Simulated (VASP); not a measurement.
# HfB2 (P6/mmm) in VASP: single point with PBEsol

Aim: the single point of HfB2 with PBEsol.

All numbers are computed with VASP 6.6.1; they aren't measurements. Logs are shortened: lines on timing, memory, paths and dates and some standing lists are left out, and cuts for length are marked.

### 1 The cell of the first run

The structure is hexagonal, space group P6/mmm (No. 191). The conventional cell has a = 3.127 Å, b = 3.127 Å, c = 3.447 Å, α = 90.00°, β = 90.00°, γ = 120.00°. Hf (site symmetry 6/mmm) has 12 B at 2.50 Å and 6 Hf at 3.13 Å within 3.3 Å. Within 2.4 Å of B (site symmetry -6m2) lie 3 B at 1.81 Å.

### 2 Single point, PBEsol

File INCAR:

```
SYSTEM = HfB2
PREC = Accurate
ENCUT = 500
EDIFF = 1E-6
ISMEAR = 0
SIGMA = 0.1
LREAL = .False.
LASPH = .True.
NELM = 120
ALGO = Normal
ISIF = 2
LWAVE = .False.
LCHARG = .False.
GGA = PS
NBANDS = 15
GGA_COMPAT = .False.
```

File KPOINTS:

```
Automatic mesh
0
Gamma
  15 15 12
  0 0 0
```

File POSCAR:

```
HfB2
1.0
    3.1274219651      0.0000000000      0.0000000000
   -1.5637109825      2.7084268701      0.0000000000
    0.0000000000      0.0000000000      3.4471417735
Hf B
1 2
Direct
    0.0000000000      0.0000000000      0.0000000000
    0.3333333333      0.6666666667      0.5000000000
    0.6666666667      0.3333333333      0.5000000000
```

Potentials or basis: VASP PAW PBE potentials, release 64 (Hf_pv, B).

Launch:

```sh
$ cat potpaw_PBE.64/Hf_pv/POTCAR potpaw_PBE.64/B/POTCAR > POTCAR
$ mpirun -np 1 vasp_std > vasp.out
```

OUTCAR:

```text
SYSTEM = HfB2
   PREC = Accurate
   ENCUT = 500
   EDIFF = 1E-6
   ISMEAR = 0
   LREAL = .False.
   LASPH = .True.
   NELM = 120
   ISIF = 2
   GGA = PS

 ion  position               nearest neighbor table
   1  0.000  0.000  0.000-   2 2.50   3 2.50   2 2.50   3 2.50   2 2.50   2 2.50   3 2.50   3 2.50
                             3 2.50   3 2.50   2 2.50   2 2.50
   2  0.333  0.667  0.500-   3 1.81   3 1.81   3 1.81   1 2.50   1 2.50   1 2.50   1 2.50   1 2.50
                             1 2.50
   3  0.667  0.333  0.500-   2 1.81   2 1.81   2 1.81   1 2.50   1 2.50   1 2.50   1 2.50   1 2.50
                             1 2.50

  LATTYP: Found a hexagonal cell.
 ALAT       =     3.1274219651
 C/A-ratio  =     1.1022311066

  Lattice vectors:

 A1 = (   3.1274219651,   0.0000000000,   0.0000000000)
 A2 = (  -1.5637109825,   2.7084268701,   0.0000000000)
 A3 = (   0.0000000000,   0.0000000000,   3.4471417735)

Analysis of symmetry for initial positions (statically):
=====================================================================
 Subroutine PRICEL returns:
 Original cell was already a primitive cell.

 Routine SETGRP: Setting up the symmetry group for a
 hexagonal supercell.

 Subroutine GETGRP returns: Found 24 space group operations
 (whereof 24 operations were pure point group operations)
 out of a pool of 24 trial point group operations.

The static configuration has the point symmetry D_6h.

Analysis of symmetry for dynamics (positions and initial velocities):
=====================================================================
 Subroutine PRICEL returns:
 Original cell was already a primitive cell.

 Routine SETGRP: Setting up the symmetry group for a
 hexagonal supercell.

 Subroutine GETGRP returns: Found 24 space group operations
 (whereof 24 operations were pure point group operations)
 out of a pool of 24 trial point group operations.

The dynamic configuration has the point symmetry D_6h.

 Subroutine INISYM returns: Found 24 space group operations
 (whereof 24 operations are pure point group operations),
 and found     1 'primitive' translations

----------------------------------------------------------------------------------------

                                     Primitive cell

  volume of cell :      29.1986

  direct lattice vectors                    reciprocal lattice vectors
     3.127421965  0.000000000  0.000000000     0.319752183  0.184609009  0.000000000
    -1.563710982  2.708426870  0.000000000     0.000000000  0.369218018  0.000000000
     0.000000000  0.000000000  3.447141773     0.000000000  0.000000000  0.290095408

  length of vectors
     3.127421965  3.127421965  3.447141773     0.369218018  0.369218018  0.290095408

  position of ions in fractional coordinates (direct lattice)
     0.000000000  0.000000000  0.000000000
     0.333333333  0.666666667  0.500000000
     0.666666667  0.333333333  0.500000000

  ion indices of the primitive-cell ions
   primitive index   ion index
                 1           1
                 2           2
                 3           3

----------------------------------------------------------------------------------------

 KPOINTS: Automatic mesh

Automatic generation of k-mesh.
 Grid dimensions read from file:
 generate k-points for:   15   15   12

 Generating k-lattice:

  Cartesian coordinates                     Fractional coordinates (reciprocal lattice)
     0.021316812  0.012307267  0.000000000     0.066666667 -0.000000000  0.000000000
     0.000000000  0.024614535  0.000000000     0.000000000  0.066666667  0.000000000
     0.000000000  0.000000000  0.024174617     0.000000000  0.000000000  0.083333333

  Length of vectors
     0.024614535  0.024614535  0.024174617

  Shift w.r.t. Gamma in fractional coordinates (k-lattice)
     0.000000000  0.000000000  0.000000000

 Subroutine IBZKPT returns following result:
 ===========================================

 Found    189 irreducible k-points:

 Following reciprocal coordinates:
            Coordinates               Weight
  0.000000  0.000000  0.000000      1.000000
  0.066667  0.000000  0.000000      6.000000
  0.133333  0.000000  0.000000      6.000000
  0.200000  0.000000  0.000000      6.000000
  0.266667  0.000000  0.000000      6.000000
  0.333333  0.000000  0.000000      6.000000
[... 16 lines left out ...]
  0.333333  0.200000  0.000000     12.000000
  0.400000  0.200000  0.000000      6.000000
 [... further k-points ...]
   k-points           NKPTS =    189   k-points in BZ     NKDIM =    189   number of bands    NBANDS=     15
   number of dos      NEDOS =    301   number of ions     NIONS =      3
   total plane-waves  NPLWV =  16128
   dimension x,y,z NGX =    24 NGY =   24 NGZ =   28
   dimension x,y,z NGXF=    48 NGYF=   48 NGZF=   56
   ions per type =               1   2
   NGX,Y,Z   is equivalent  to a cutoff of  12.76, 12.76, 13.50 a.u.
   NGXF,Y,Z  is equivalent  to a cutoff of  25.52, 25.52, 27.01 a.u.
 SYSTEM =  HfB2
   PREC   = accura    normal or accurate (medium, high low for compatibility)
   ISTART =      0    job   : 0-new  1-cont  2-samecut
   ICHARG =      2    charge: 1-file 2-atom 10-const
   ISPIN  =      1    spin polarized calculation?
   LNONCOLLINEAR =      F non collinear calculations
   LSORBIT =      F    spin-orbit coupling
   LASPH  =      T    aspherical Exc in radial PAW
   ENCUT  =  500.0 eV  36.75 Ry    6.06 a.u.   5.70  5.70  6.28*2*pi/ulx,y,z
   NELM   =    120;   NELMIN=  2; NELMDL= -5     # of ELM steps
   EDIFF  = 0.1E-05   stopping-criterion for ELM
   LREAL  =      F    real-space projection
   EDIFFG = 0.1E-04   stopping-criterion for IOM
   NSW    =      0    number of steps for IOM
   IBRION =     -1    ionic relax: 0-MD 1-quasi-New 2-CG
   NFREE  =      0    steps in history (QN), initial steepest desc. (CG)
   ISIF   =      2    stress and relaxation
   ISYM   =      2    0-nonsym 1-usesym 2-fastsym
   POTIM  = 0.5000    time-step for ionic-motion
   TEBEG  =    0.0;   TEEND  =   0.0 temperature during run
   PSTRESS=    0.0 pullay stress
   NELECT =      16.0000    total number of electrons
   NUPDOWN=      -1.0000    fix difference up-down
   EMIN   =  10.00;   EMAX   =-10.00  energy-range for DOS
   EFERMI =   0.00;   METHOD = LEGACY
   ISMEAR =     0;   SIGMA  =   0.10  broadening in eV -4-tet -1-fermi 0-gaus
   EFERMI_NEDOS =   21; number of points for ismear=-14 and -15
   IALGO  =     38    algorithm
   IMIX   =      4    mixing-type and parameters
     AMIX     =   0.40;   BMIX     =  1.00
     AMIX_MAG =   1.60;   BMIX_MAG =  1.00
  volume/ion in A,a.u.               =       9.73        65.68
  Fermi-wavevector in a.u.,A,eV,Ry     =   1.339658  2.531586 24.418149  1.794683
  Thomas-Fermi vector in A             =   2.468032
   LORBIT       =      0    0 simple, 1 ext, 2 COOP (PROOUT), +10 PAW based schemes
   GGA     = PS    functional components
   LHFCALC =     F    Hartree Fock is set to
   AEXX    =    0.0000 exact exchange contribution
   IVDW    =     0    specifies the selected vdW correction
   LEPSILON=     F    determine dielectric tensor
   LRPA    =     F    only Hartree local field effects (RPA)
 non-spin polarized calculation
 Gauss-broadening in eV      SIGMA  =   0.10
  energy-cutoff  :      500.00
  volume of cell :       29.20
 maximum number of plane-waves:       754
 NGX is ok and might be reduce to    24

 number of electron      15.9999999 magnetization

 Free energy of the ion-electron system (eV)
  ---------------------------------------------------
  ext. energy  EPLUGINS =         0.00000000
  ---------------------------------------------------
  free energy    TOTEN  =       -27.86576479 eV

  energy without entropy =      -27.86459452  energy(sigma->0) =      -27.86517966

 E-fermi :   7.7077     XC(G=0): -12.7643

 val. band max:        7.6975563267   @ k =   0.4000   0.1333   0.0000
 cond. band min:       7.7446050148   @ k =   0.1333   0.1333   0.2500
 fundamental gap:      0.0470486881
 Fermi energy:         7.7077238699

 k-point     1 :       0.0000    0.0000    0.0000
  band No.  band energies     occupation
      1     -22.8221      2.00000
      2     -22.3012      2.00000
      3     -22.3012      2.00000
      4      -6.1311      2.00000
      5       4.6301      2.00000
      6       4.7254      2.00000
      7       4.7254      2.00000
      8       4.9948      2.00000
      9      11.7673      0.00000
     10      11.7673      0.00000
     11      12.4980      0.00000
     12      12.4980      0.00000
     13      12.7226      0.00000
     14      12.7226      0.00000
     15      12.7996      0.00000

 k-point     2 :       0.0667    0.0000    0.0000
  band No.  band energies     occupation
      1     -22.8161      2.00000
      2     -22.3386      2.00000
      3     -22.3094      2.00000
      4      -6.0327      2.00000
      5       4.4491      2.00000
      6       4.7240      2.00000
      7       4.7285      2.00000
      8       4.9026      2.00000
      9      11.5753      0.00000
     10      11.6977      0.00000
     11      11.8815      0.00000
     12      11.9027      0.00000
     13      13.1078      0.00000
     14      13.4805      0.00000
     15      13.6192      0.00000

 k-point     3 :       0.1333    0.0000    0.0000
  band No.  band energies     occupation
      1     -22.7989      2.00000
      2     -22.4431      2.00000
      3     -22.3326      2.00000
      4      -5.7448      2.00000
      5       3.7455      2.00000
      6       4.6639      2.00000
      7       4.7069      2.00000
      8       4.9854      2.00000
      9      10.5894      0.00000
     10      11.4949      0.00000
     11      11.5089      0.00000
     12      12.1350      0.00000
     13      13.6570      0.00000
     14      14.3561      0.00000
     15      14.8490      0.00000

 k-point     4 :       0.2000    0.0000    0.0000
  band No.  band energies     occupation
      1     -22.7735      2.00000
      2     -22.5932      2.00000
      3     -22.3666      2.00000
      4      -5.2876      2.00000
      5       2.8236      2.00000
      6       4.3587      2.00000
      7       4.6504      2.00000
      8       5.2689      2.00000
      9       9.9275      0.00000
     10      11.2497      0.00000
     11      11.4690      0.00000
     12      11.9664      0.00000
     13      13.8735      0.00000
     14      14.9316      0.00000
     15      15.6871      0.00000
[... 307 lines left out ...]
 k-point    22 :       0.2667    0.2000    0.0000
  band No.  band energies     occupation
      1     -22.9527      2.00000
      2     -22.6884      2.00000
      3     -22.5993      2.00000
      4      -3.0347      2.00000
      5       0.5308      2.00000
      6       2.0313      2.00000
      7       3.9838      2.00000
      8       7.4450      1.99980
      9       7.4545      1.99966
     10       9.1385      0.00000
     11      13.9184      0.00000
     12      14.8333      0.00000
     13      15.0937      0.00000
     14      16.3290      0.00000
     15      18.0333      0.00000

 k-point    23 :       0.3333    0.2000    0.0000
  band No.  band energies     occupation
      1     -22.9973      2.00000
      2     -22.6742      2.00000
      3     -22.6504      2.00000
      4      -2.1963      2.00000
      5      -0.3144      2.00000
      6       1.6747      2.00000
      7       4.0520      2.00000
      8       6.8565      2.00000
      9       7.4693      1.99925
     10       9.9987      0.00000
     11      13.0940      0.00000
     12      14.7471      0.00000
     13      16.2177      0.00000
     14      17.6694      0.00000
     15      17.9707      0.00000

 k-point    24 :       0.4000    0.2000    0.0000
  band No.  band energies     occupation
      1     -23.0122      2.00000
      2     -22.6692      2.00000
      3     -22.6691      2.00000
      4      -1.4677      2.00000
      5      -1.0584      2.00000
      6       1.5668      2.00000
      7       4.0934      2.00000
      8       6.6354      2.00000
      9       7.4303      1.99991
     10      10.7149      0.00000
     11      12.3636      0.00000
     12      14.7147      0.00000
     13      16.7724      0.00000
     14      17.9102      0.00000
     15      18.3531      0.00000

 [... further k-points ...]

------------------------ aborting loop because EDIFF is reached ----------------------------------------

  FORCE on cell =-STRESS in cart. coord.  units (eV):
  Direction    XX          YY          ZZ          XY          YZ          ZX
  --------------------------------------------------------------------------------------
  -------------------------------------------------------------------------------------
  Total       -0.0345673     -0.0345673      0.0301906     -0.0000000      0.0000000     -0.0000000
  in kB       -1.8967642     -1.8967642      1.6566063     -0.0000000      0.0000000     -0.0000000
  external PRESSURE =      -0.7123074 kB  Pullay stress =       0.0000000 kB

 VOLUME and BASIS-vectors are now :
 -----------------------------------------------------------------------------
  energy-cutoff  :      500.00
  volume of cell :       29.20
      direct lattice vectors                 reciprocal lattice vectors
     3.127421965  0.000000000  0.000000000     0.319752183  0.184609009  0.000000000
    -1.563710982  2.708426870  0.000000000     0.000000000  0.369218018  0.000000000
     0.000000000  0.000000000  3.447141773     0.000000000  0.000000000  0.290095408

 POSITION                                       TOTAL-FORCE (eV/Angst)
 -----------------------------------------------------------------------------------
      0.00000      0.00000      0.00000         0.000000      0.000000      0.000000
     -0.00000      1.80562      1.72357        -0.000000      0.000000      0.000000
      1.56371      0.90281      1.72357         0.000000     -0.000000     -0.000000
 -----------------------------------------------------------------------------------
    total drift:                               -0.000000      0.000000      0.000000

  FREE ENERGIE OF THE ION-ELECTRON SYSTEM (eV)
  ---------------------------------------------------
  free  energy   TOTEN  =       -27.8657647864 eV

  energy  without entropy=      -27.8645945236  energy(sigma->0) =      -27.86517966
```

It took 91 s on 1 thread of Intel Xeon 8481C, shared host; peak memory 0.2 GiB.

What came out:

* Free energy: -27.8658 eV
* Pressure: -0.1 GPa
* Band gap on the k mesh: zero (bands 8 and 9 overlap by 0.99 eV)

Caveat: the PAW data sets were made with another functional, which shifts forces and pressure a little; spin-orbit coupling is left out, which moves the levels of the heavy elements.

The gap in the log of VASP goes by the Fermi energy; the results here count the filled bands.